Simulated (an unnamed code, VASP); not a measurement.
## One calculation of FeIBr, two programs

```
Fe Br I
1.0
     3.73419    0.00000    0.00000
    -1.86710    3.23390    0.00000
     0.00000    0.00000   30.04008
Fe Br I
1 1 1
Direct
  0.00000 0.00000 0.30062
  0.33333 0.66667 0.34506
  0.66667 0.33333 0.25312
```

Alike in both runs: task single point; functional PBE0; k mesh 6 × 6 × 1; no spin polarisation.

```csv
,VASP,unnamed code
version,VASP 6.6.1,unnamed code
potentials or method,"VASP PAW PBE potentials, release 64 (Fe, Br, I)","plane waves, PAW"
plane-wave cutoff (eV),520,420
occupations,"gaussian, width 0.01 eV",fixed
valence electrons in the cell,22,40
```

The unnamed code gave:

- gap on the k mesh at the Fermi level (eV): 4.54
- rms of the force components (eV/Å): 0.146

Q: Estimate VASP's values.

A: gap on the k mesh at the Fermi level (eV): 4.54; rms of the force components (eV/Å): 0.150.

Atom by atom the forces differ by 0.007 eV/Å (rms over components). VASP's potentials hold 22 valence electrons a cell and the unnamed code's 40, so a difference there can come from the potentials and not from the codes. The unnamed code's warnings: stress exchange threshold loose, stress scf threshold loose, xc potential rough in thin density.

Spin-orbit coupling is off throughout.

Time and hardware:

|  | VASP | unnamed code |
| --- | --- | --- |
| wall time | not given | 6.2 min |
| run on | 1 core | 4 threads |
| processor | Intel Xeon Platinum 8259CL (Skylake/Cascade Lake) | Arm Neoverse N1 |
| launch command | `mpirun -np 1 vasp_std > vasp.out` | `dft run input.yaml --threads 4 --pin off --max-ram 5529MiB --backend cpu --events-out ev --progress --plain --runs-dir out` |

Each time is that of a single run on a shared host, so it is rough. A run may also have computed things that aren't shown. The unnamed code was a development build.
